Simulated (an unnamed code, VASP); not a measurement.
## Two plane-wave programs on MgSe

```
Mg Se
1.0
     4.21950    0.01055    0.01055
    -2.10061    3.64892    0.00386
     0.01696    0.01696    6.78470
Mg Se
2 2
Direct
  0.66592 0.33288 0.49764
  0.33283 0.66621 0.99764
  0.66862 0.33378 0.87736
  0.33262 0.66713 0.37737
```

Change from the starting cell: equal xy, yz and zx engineering shears of +0.5 %, PAW files.

Alike in both runs: functional PBEsol; k mesh 6 × 6 × 4; no spin polarisation.

The unnamed code relaxed the structure, and its values are those at the end. VASP's run is a single point on that final structure, the one shown.

```csv
,VASP,unnamed code
version,VASP 6.6.1,unnamed code
potentials or method,"VASP PAW PBE potentials, release 64 (Mg, Se)","PAW with the unnamed code's default frozen-core files, scalar-relativistic"
plane-wave cutoff (eV),600,420
occupations,"gaussian, width 0.01 eV",fixed
valence electrons in the cell,16,52
```

```tsv
	VASP	unnamed code	unnamed code less VASP
gap on the k mesh at the Fermi level (eV)	2.52	2.52	-0.003
pressure (GPa)	0.0	0.0	0.00
```

VASP's potentials were made for PBE, not for PBEsol. VASP's potentials hold 16 valence electrons a cell and the unnamed code's 52, so a difference there can come from the potentials and not from the codes.

Cost of the runs:

- unnamed code: 25 s of wall time on 2 threads of an Intel Xeon Platinum 8488C (Sapphire Rapids), started by `dft run input.yaml --threads 2 --pin off --max-ram 6144MiB --backend cpu --events-out ev --progress --plain --runs-dir out`.

Each run was timed once on a shared host, so it is rough. The unnamed code's time covers its whole relaxation, of 3 steps. The unnamed code was a development build.
